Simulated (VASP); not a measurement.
Set up this calculation in VASP 6.6.1, as the native input.

| Property | Result |
| --- | --- |
| Task | single point |
| Functional | LDA |
| Potentials or basis | VASP PAW LDA potentials, release 64 (H, O, K_sv) |
| Cutoff | 600 eV |
| k mesh | 4 × 4 × 4 |
| Occupations | gaussian, width 0.05 eV |
| Spin | no spin polarisation |
| Dipole correction | no |
| Further INCAR settings | ALGO = Normal; EDIFF = 1e-06; NBANDS = 25 |

The structure of K3HO lies in POSCAR:

```
K3HO
1.0
    5.0045170270      0.0000000000      0.0000000000
    0.0000000000      5.0045170270      0.0000000000
    0.0000000000      0.0000000000      5.0045170270
H O K
1 1 3
Direct
    0.0000000000      0.0000000000      0.0000000000
    0.5000000000      0.5000000000      0.5000000000
    0.5000000000      0.5000000000      0.0000000000
    0.5000000000      0.0000000000      0.5000000000
    0.0000000000      0.5000000000      0.5000000000
```

These files were run (other wordings do the same):

INCAR

```
PREC = Accurate
ENCUT = 600
EDIFF = 1E-6
ISMEAR = 0
SIGMA = 0.05
LREAL = False
LASPH = True
NELM = 120
ALGO = Normal
ISIF = 2
LWAVE = False
LCHARG = False
GGA = CA
NBANDS = 25
GGA_COMPAT = False
```

KPOINTS

```
Automatic mesh
0
Gamma
  4 4 4
```

Potentials or basis: VASP PAW LDA potentials, release 64 (H, O, K_sv).

Run with:

```console
$ cat potpaw_LDA.64/H/POTCAR potpaw_LDA.64/O/POTCAR potpaw_LDA.64/K_sv/POTCAR > POTCAR
$ mpirun -np 1 vasp_std > vasp.out
```

Results of the run:

```
Pressure               : 0.2 GPa
Band gap on the k mesh : 1.51 eV (least direct gap 1.62 eV)
```

Wall time 25 s on 1 thread of Intel Xeon 8481C, on a shared host, peak memory 0.21 GiB.
